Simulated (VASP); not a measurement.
A run of VASP 6.6.1 is set up as follows.

INCAR

```
PREC = Accurate
ENCUT = 520
EDIFF = 1E-8
ISMEAR = -1
SIGMA = 0.05
LREAL = F
LASPH = T
NELM = 100
ALGO = Normal
ISIF = 2
LWAVE = F
LCHARG = F
GGA = PE
LEFG = T
NBANDS = 62
KPAR = 4
```

File KPOINTS:

```
Automatic mesh
0
Gamma
  12 8 1
```

Contents of POSCAR:

```
Tl
1.0
    3.4560000000      0.0000000000      0.0000000000
    0.0000000000      5.5250000000      0.0000000000
    0.0000000000      0.0000000000     23.9742739168
Tl
8
Direct
    0.5000000000      0.7500000000      0.7378088636
    0.5000000000      0.2500000000      0.6613314391
    1.0000000000      0.7500000000      0.6082223439
    1.0000000000      0.2500000000      0.5208069130
    0.5000000000      0.7500000000      0.4791930870
    0.5000000000      0.2500000000      0.3917776561
    1.0000000000      0.7500000000      0.3386685609
    1.0000000000      0.2500000000      0.2621911364
```

Potentials or basis: VASP PAW PBE potentials, release 64 (Tl_d).

Command:

```sh
$ cat potpaw_PBE.64/Tl_d/POTCAR > POTCAR
$ mpirun -np 4 vasp_std > vasp.out
```

(1) What does it give for the band gap on the k mesh?

(2) Predict the largest force.

Answers

(1) zero (bands 52 and 53 overlap by 1.22 eV).

(2) 0.157 eV/Å.

Caveat: there is no dipole correction, which matters where the two faces differ; without QUAD_EFG the Cq values of the log hold for a quadrupole moment of 1 mb, not for the nuclei; spin-orbit coupling is left out, which moves the levels of the heavy elements.

The VASP run behind this (8 atoms in its input) took 6.9 min of wall time on 4 MPI ranks of Intel Xeon Platinum 8488C (Sapphire Rapids). The host was shared with other jobs, which can slow a run.
